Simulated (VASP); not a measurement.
# Li12NO in VASP: single point with PBE

Aim: the single point of Li12NO with PBE.

Program: VASP 6.6.1. These are calculated values, not measurements. Logs are shortened: lines on timing, memory, paths and dates and some standing lists are left out, and cuts for length are marked.

**1. The cell of the first run**

The cell holds a slab with vacuum, 14 atoms: a = 5.945 Å, b = 5.945 Å, c = 22.683 Å, α = 90.00°, β = 90.00°, γ = 109.47°.

**2. Single point, PBE, collinear spin, ferromagnetic start**

The input, INCAR:

```
SYSTEM = Li12NO
  PREC = Accurate
  ENCUT = 520
  EDIFF = 1E-6
  ISMEAR = 0
  SIGMA = 0.1
  LREAL = .FALSE.
  LASPH = .TRUE.
  NELM = 150
  ALGO = Normal
  ISIF = 2
  LWAVE = .FALSE.
  LCHARG = .TRUE.
  ISPIN = 2
  MAGMOM = 0 0 0 0 0 0 0 0 0 0 0 0 1 0
  LORBIT = 11
  LDIPOL = .TRUE.
  IDIPOL = 3
  DIPOL = 0.5 0.5 0.313
  GGA = PE
  LVHAR = .TRUE.
  LVACPOTAV = .TRUE.
  NBANDS = 40
  KPAR = 4
```

The input, KPOINTS:

```
regular mesh
0
G
  5 5 1
  0 0 0
```

The input, POSCAR:

```
Li12NO
1.0
    5.9451735978      0.0000000000      0.0000000000
   -1.9817245326      5.6051634218      0.0000000000
    0.0000000000      0.0000000000     22.6831262891
Li N O
12 1 1
Direct
    0.2500000000      0.2500000000      0.1763425354
    0.2500000000      0.7500000000      0.1763425354
    0.7500000000      0.2500000000      0.1763425354
    0.7500000000      0.7500000000      0.1763425354
    0.0000000000      0.0000000000      0.2794233694
    0.0000000000      0.5000000000      0.2794233694
    0.5000000000      0.0000000000      0.2794233694
    0.5000000000      0.5000000000      0.2794233694
    0.2500000000      0.2500000000      0.3828011262
    0.2500000000      0.7500000000      0.3828011262
    0.7500000000      0.2500000000      0.3828011262
    0.7500000000      0.7500000000      0.3828011262
    0.9166666667      0.5833333333      0.4890475038
    0.9611548149      0.6278214816      0.5392959775
```

Potentials or basis: VASP PAW PBE potentials, release 64 (Li_sv, N, O).

Started as:

```sh
cat potpaw_PBE.64/Li_sv/POTCAR potpaw_PBE.64/N/POTCAR potpaw_PBE.64/O/POTCAR > POTCAR
mpirun -np 4 vasp_std > vasp.out
```

OUTCAR:

```text
SYSTEM = Li12NO
   PREC = Accurate
   ENCUT = 520
   EDIFF = 1E-6
   ISMEAR = 0
   LREAL = .FALSE.
   LASPH = .TRUE.
   NELM = 150
   ISIF = 2
   ISPIN = 2
   LORBIT = 11
   GGA = PE

 ion  position               nearest neighbor table
   1  0.250  0.250  0.176-
   2  0.250  0.750  0.176-
   3  0.750  0.250  0.176-
   4  0.750  0.750  0.176-
   5  0.000  0.000  0.279-
   6  0.000  0.500  0.279-
   7  0.500  0.000  0.279-
   8  0.500  0.500  0.279-
   9  0.250  0.250  0.383-
  10  0.250  0.750  0.383-
  11  0.750  0.250  0.383-
  12  0.750  0.750  0.383-
  13  0.917  0.583  0.489-  14 1.18
  14  0.961  0.628  0.539-  13 1.18

  LATTYP: Found a base centered orthorhombic cell.
 ALAT       =     6.8648951542
 B/A-ratio  =     1.4142135624
 C/A-ratio  =     3.3042203529

  Lattice vectors:

 A1 = (   5.9451735978,   0.0000000000,   0.0000000000)
 A2 = (  -1.9817245326,   5.6051634218,   0.0000000000)
 A3 = (   0.0000000000,   0.0000000000,  22.6831262891)

Analysis of symmetry for initial positions (statically):
=====================================================================
 Subroutine PRICEL returns:
 Original cell was already a primitive cell.

 Routine SETGRP: Setting up the symmetry group for a
 base centered orthorhombic supercell.

 Subroutine GETGRP returns: Found  1 space group operations
 (whereof  1 operations were pure point group operations)
 out of a pool of  8 trial point group operations.

The static configuration has the point symmetry C_1 .

Analysis of symmetry for dynamics (positions and initial velocities):
=====================================================================
 Subroutine PRICEL returns:
 Original cell was already a primitive cell.

 Routine SETGRP: Setting up the symmetry group for a
 base centered orthorhombic supercell.

 Subroutine GETGRP returns: Found  1 space group operations
 (whereof  1 operations were pure point group operations)
 out of a pool of  8 trial point group operations.

The dynamic configuration has the point symmetry C_1 .

Analysis of structural, dynamic, and magnetic symmetry:
=====================================================================
 Subroutine PRICEL returns:
 Original cell was already a primitive cell.

 Routine SETGRP: Setting up the symmetry group for a
 base centered orthorhombic supercell.

 Subroutine GETGRP returns: Found  1 space group operations
 (whereof  1 operations were pure point group operations)
 out of a pool of  8 trial point group operations.

The overall configuration has the point symmetry C_1 .

 Subroutine INISYM returns: Found  1 space group operations
 (whereof  1 operations are pure point group operations),
 and found     1 'primitive' translations

----------------------------------------------------------------------------------------

                                     Primitive cell

  volume of cell :     755.8850

  direct lattice vectors                    reciprocal lattice vectors
     5.945173598  0.000000000  0.000000000     0.168203667  0.059468977  0.000000000
    -1.981724533  5.605163422  0.000000000     0.000000000  0.178406930  0.000000000
     0.000000000  0.000000000 22.683126289     0.000000000  0.000000000  0.044085634

  length of vectors
     5.945173598  5.945173598 22.683126289     0.178406930  0.178406930  0.044085634

  position of ions in fractional coordinates (direct lattice)
     0.250000000  0.250000000  0.176342535
     0.250000000  0.750000000  0.176342535
     0.750000000  0.250000000  0.176342535
     0.750000000  0.750000000  0.176342535
     0.000000000  0.000000000  0.279423369
     0.000000000  0.500000000  0.279423369
     0.500000000  0.000000000  0.279423369
     0.500000000  0.500000000  0.279423369
     0.250000000  0.250000000  0.382801126
     0.250000000  0.750000000  0.382801126
     0.750000000  0.250000000  0.382801126
     0.750000000  0.750000000  0.382801126
     0.916666667  0.583333333  0.489047504
     0.961154815  0.627821482  0.539295977

  ion indices of the primitive-cell ions
   primitive index   ion index
                 1           1
                 2           2
                 3           3
                 4           4
                 5           5
                 6           6
                 7           7
                 8           8
                 9           9
                10          10
                11          11
                12          12
                13          13
                14          14

[... 43 lines left out ...]
   total plane-waves  NPLWV = 414720
   dimension x,y,z NGX =    48 NGY =   48 NGZ =  180
   dimension x,y,z NGXF=    96 NGYF=   96 NGZF=  360
   ions per type =              12   1   1
   NGX,Y,Z   is equivalent  to a cutoff of  13.42, 13.42, 13.19 a.u.
   NGXF,Y,Z  is equivalent  to a cutoff of  26.84, 26.84, 26.38 a.u.
 SYSTEM =  Li12NO
   PREC   = accura    normal or accurate (medium, high low for compatibility)
   ISTART =      0    job   : 0-new  1-cont  2-samecut
   ICHARG =      2    charge: 1-file 2-atom 10-const
   ISPIN  =      2    spin polarized calculation?
   LNONCOLLINEAR =      F non collinear calculations
   LSORBIT =      F    spin-orbit coupling
   LASPH  =      T    aspherical Exc in radial PAW
   ENCUT  =  520.0 eV  38.22 Ry    6.18 a.u.  11.05 11.05 42.18*2*pi/ulx,y,z
   NELM   =    150;   NELMIN=  2; NELMDL= -5     # of ELM steps
   EDIFF  = 0.1E-05   stopping-criterion for ELM
   LREAL  =      F    real-space projection
   EDIFFG = 0.1E-04   stopping-criterion for IOM
   NSW    =      0    number of steps for IOM
   IBRION =     -1    ionic relax: 0-MD 1-quasi-New 2-CG
   NFREE  =      0    steps in history (QN), initial steepest desc. (CG)
   ISIF   =      2    stress and relaxation
   ISYM   =      2    0-nonsym 1-usesym 2-fastsym
   POTIM  = 0.5000    time-step for ionic-motion
   TEBEG  =    0.0;   TEEND  =   0.0 temperature during run
   PSTRESS=    0.0 pullay stress
   NELECT =      47.0000    total number of electrons
   NUPDOWN=      -1.0000    fix difference up-down
   EMIN   =  10.00;   EMAX   =-10.00  energy-range for DOS
   EFERMI =   0.00;   METHOD = LEGACY
   ISMEAR =     0;   SIGMA  =   0.10  broadening in eV -4-tet -1-fermi 0-gaus
   EFERMI_NEDOS =   21; number of points for ismear=-14 and -15
   IALGO  =     38    algorithm
   IMIX   =      4    mixing-type and parameters
     AMIX     =   0.40;   BMIX     =  1.00
     AMIX_MAG =   1.60;   BMIX_MAG =  1.00
  volume/ion in A,a.u.               =      53.99       364.35
  Fermi-wavevector in a.u.,A,eV,Ry     =   0.648568  1.225616  5.723161  0.420640
  Thomas-Fermi vector in A             =   1.717243
   LORBIT       =     11    0 simple, 1 ext, 2 COOP (PROOUT), +10 PAW based schemes
   GGA     = PE    functional components
   LHFCALC =     F    Hartree Fock is set to
   AEXX    =    0.0000 exact exchange contribution
   IVDW    =     0    specifies the selected vdW correction
   LEPSILON=     F    determine dielectric tensor
   LRPA    =     F    only Hartree local field effects (RPA)
 spin polarized calculation
 Gauss-broadening in eV      SIGMA  =   0.10
  energy-cutoff  :      520.00
  volume of cell :      755.89
 maximum number of plane-waves:     20388
 NGX is ok and might be reduce to    48

 dipolmoment           0.000000      0.000000     -0.026920 electrons x Angstroem

 number of electron      47.0000036 magnetization       0.0000891

 dipolmoment           0.000000      0.000000      0.169494 electrons x Angstroem

 Free energy of the ion-electron system (eV)
  ---------------------------------------------------
  ext. energy  EPLUGINS =         0.00000000
  ---------------------------------------------------
  free energy    TOTEN  =       -33.47454437 eV

  energy without entropy =      -33.40333141  energy(sigma->0) =      -33.43893789

 E-fermi :  -2.0674     XC(G=0):  -3.2920

 val. band max:       -2.0723035462   @ k =  -0.4000   0.4000   0.0000
 cond. band min:      -2.0646463983   @ k =   0.4000   0.4000   0.0000
 fundamental gap:      0.0076571479
 Fermi energy:        -2.0673561612

 spin component 1

 k-point     1 :       0.0000    0.0000    0.0000
  band No.  band energies     occupation
      1     -49.0892      1.00000
      2     -49.0312      1.00000
      3     -49.0045      1.00000
      4     -48.9981      1.00000
      5     -48.9960      1.00000
      6     -48.9919      1.00000
[... 483 lines left out ...]
     34       1.4117      0.00000
     35       1.4152      0.00000
 Fermi energy:        -2.0673561612

 spin component 2

 k-point     1 :       0.0000    0.0000    0.0000
  band No.  band energies     occupation
      1     -49.0892      1.00000
      2     -49.0312      1.00000
      3     -49.0045      1.00000
      4     -48.9981      1.00000
      5     -48.9960      1.00000
      6     -48.9919      1.00000
[... 483 lines left out ...]
     34       1.4117      0.00000
     35       1.4152      0.00000
 [bands above 35 left out]

------------------------ aborting loop because EDIFF is reached ----------------------------------------

  FORCE on cell =-STRESS in cart. coord.  units (eV):
  Direction    XX          YY          ZZ          XY          YZ          ZX
  --------------------------------------------------------------------------------------
  -------------------------------------------------------------------------------------
  Total        0.3320495     -0.3422932     -1.2710132     -0.7331752      0.1078144     -0.0252330
  in kB        0.7038136     -0.7255263     -2.6940454     -1.5540416      0.2285238     -0.0534840
  external PRESSURE =      -0.9052527 kB  Pullay stress =       0.0000000 kB

 VOLUME and BASIS-vectors are now :
 -----------------------------------------------------------------------------
  energy-cutoff  :      520.00
  volume of cell :      755.89
      direct lattice vectors                 reciprocal lattice vectors
     5.945173598  0.000000000  0.000000000     0.168203667  0.059468977  0.000000000
    -1.981724533  5.605163422  0.000000000     0.000000000  0.178406930  0.000000000
     0.000000000  0.000000000 22.683126289     0.000000000  0.000000000  0.044085634

 POSITION                                       TOTAL-FORCE (eV/Angst)
 -----------------------------------------------------------------------------------
      0.99086      1.40129      4.00000         0.005968     -0.015551     -0.002701
      0.00000      4.20387      4.00000         0.002586      0.019757     -0.000415
      3.96345      1.40129      4.00000        -0.002068     -0.002606     -0.019552
      2.97259      4.20387      4.00000        -0.006514     -0.001838     -0.015358
      0.00000      0.00000      6.33820        -0.005127     -0.015200      0.028082
     -0.99086      2.80258      6.33820        -0.000732      0.007968     -0.042174
      2.97259      0.00000      6.33820        -0.002051      0.018051      0.013419
      1.98172      2.80258      6.33820         0.003433     -0.007276      0.026668
      0.99086      1.40129      8.68313        -0.015374     -0.015708      0.052518
      0.00000      4.20387      8.68313        -0.060299     -0.035095      0.191826
      3.96345      1.40129      8.68313         0.036283      0.101687      0.224481
      2.97259      4.20387      8.68313         0.116627     -0.063253      0.280813
      4.29374      3.26968     11.09313        -0.197076     -0.075341     -1.306194
      4.47006      3.51904     12.23292         0.124342      0.084405      0.568588
 -----------------------------------------------------------------------------------
    total drift:                               -0.000166     -0.000229      0.003225

  FREE ENERGIE OF THE ION-ELECTRON SYSTEM (eV)
  ---------------------------------------------------
  free  energy   TOTEN  =       -33.4745443745 eV

  energy  without entropy=      -33.4033314083  energy(sigma->0) =      -33.43893789

 vacuum level on the upper side and lower side of the slab         2.228         1.308

 total charge

# of ion       s       p       d       tot
------------------------------------------
    1        2.035   0.035   0.000   2.070
    2        2.036   0.034   0.000   2.070
    3        2.036   0.034   0.000   2.070
    4        2.035   0.035   0.000   2.070
    5        2.032   0.045   0.000   2.076
    6        2.032   0.045   0.000   2.077
    7        2.032   0.044   0.000   2.076
    8        2.031   0.045   0.000   2.077
    9        2.033   0.035   0.000   2.068
   10        2.033   0.034   0.000   2.067
   11        2.032   0.033   0.000   2.065
   12        2.032   0.034   0.000   2.066
   13        1.328   2.334   0.000   3.662
   14        1.613   3.439   0.000   5.052
--------------------------------------------------
tot         27.339   6.228   0.000  33.567

 magnetization (x)

# of ion       s       p       d       tot
------------------------------------------
    1        0.000   0.000   0.000   0.000
    2        0.000   0.000   0.000   0.000
    3       -0.000   0.000   0.000  -0.000
    4       -0.000   0.000   0.000   0.000
    5        0.000   0.000   0.000   0.000
    6        0.000   0.000   0.000   0.000
    7       -0.000   0.000   0.000   0.000
    8        0.000   0.000   0.000   0.000
    9       -0.000   0.000   0.000  -0.000
   10       -0.000  -0.000   0.000  -0.000
   11       -0.000  -0.000   0.000  -0.000
   12       -0.000   0.000   0.000  -0.000
   13        0.000  -0.000   0.000  -0.000
   14       -0.000  -0.000   0.000  -0.000
--------------------------------------------------
tot         -0.000   0.000   0.000  -0.000
```

Run time: 27 min. Hardware: 4 MPI ranks of Intel Xeon 6975P-C (Granite Rapids), shared host; peak memory 1.6 GiB.

What came out:

```
Free energy                                           : -33.4745 eV
Largest force                                         : 1.323 eV/Å
Net moment                                            : 0.00 μB per cell
Valence electrons inside the program's atomic spheres : Li 2.07, 2.08, 2.06 (each value once); N 3.66; O 5.05
```

Forces on the atoms (eV/Å):
```
Li   0.006 -0.016 -0.003
Li   0.003  0.020  0.000
Li  -0.002 -0.003 -0.020
Li  -0.007 -0.002 -0.015
Li  -0.005 -0.015  0.028
Li  -0.001  0.008 -0.042
Li  -0.002  0.018  0.013
Li   0.003 -0.007  0.027
Li  -0.015 -0.016  0.053
Li  -0.060 -0.035  0.192
Li   0.036  0.102  0.224
Li   0.117 -0.063  0.281
N   -0.197 -0.075 -1.306
O    0.124  0.084  0.569
```

Caveat: the cutoff is under 1.25 times the usual one of these potentials, so pressure, stress and relaxed cells hold a basis-set (Pulay) error; the standard files for N, O and F lose accuracy on very short bonds.
